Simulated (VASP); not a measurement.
Input of a VASP 6.6.1 run:

The input INCAR:

```
PREC = Accurate
ENCUT = 560
EDIFF = 1E-6
ISMEAR = 0
SIGMA = 0.1
LREAL = False
LASPH = True
NELM = 120
ALGO = Normal
ISIF = 2
LWAVE = False
LCHARG = False
GGA = PS
NBANDS = 14
GGA_COMPAT = False
```

File KPOINTS:

```
regular mesh
0
Gamma
  18 18 18
```

File POSCAR:

```
Ir
1.0
    0.0000000000      1.9150345295      1.9150345295
    1.9150345295      0.0000000000      1.9150345295
    1.9150345295      1.9150345295      0.0000000000
Ir
1
Direct
    0.0000000000      0.0000000000      0.0000000000
```

Potentials or basis: VASP PAW PBE potentials, release 64 (Ir_sv_GW).

Command:

```bash
$ cat potpaw_PBE.64/Ir_sv_GW/POTCAR > POTCAR
$ mpirun -np 1 vasp_std > vasp.out
```

(1) What does it give for the band gap on the k mesh?

(2) What does it give for the pressure?

Results:

(1) zero (an odd number of electrons rules out a gap without spin polarisation).

(2) -1.9 GPa.

Caveat: the PAW data sets were made with another functional, which shifts forces and pressure a little; spin-orbit coupling is left out, which moves the levels of the heavy elements.

Timing: the PBEsol single point behind this took 36 s (wall time) on one MPI rank of Intel Xeon Platinum 8259CL (Skylake/Cascade Lake). The host was shared with other jobs.
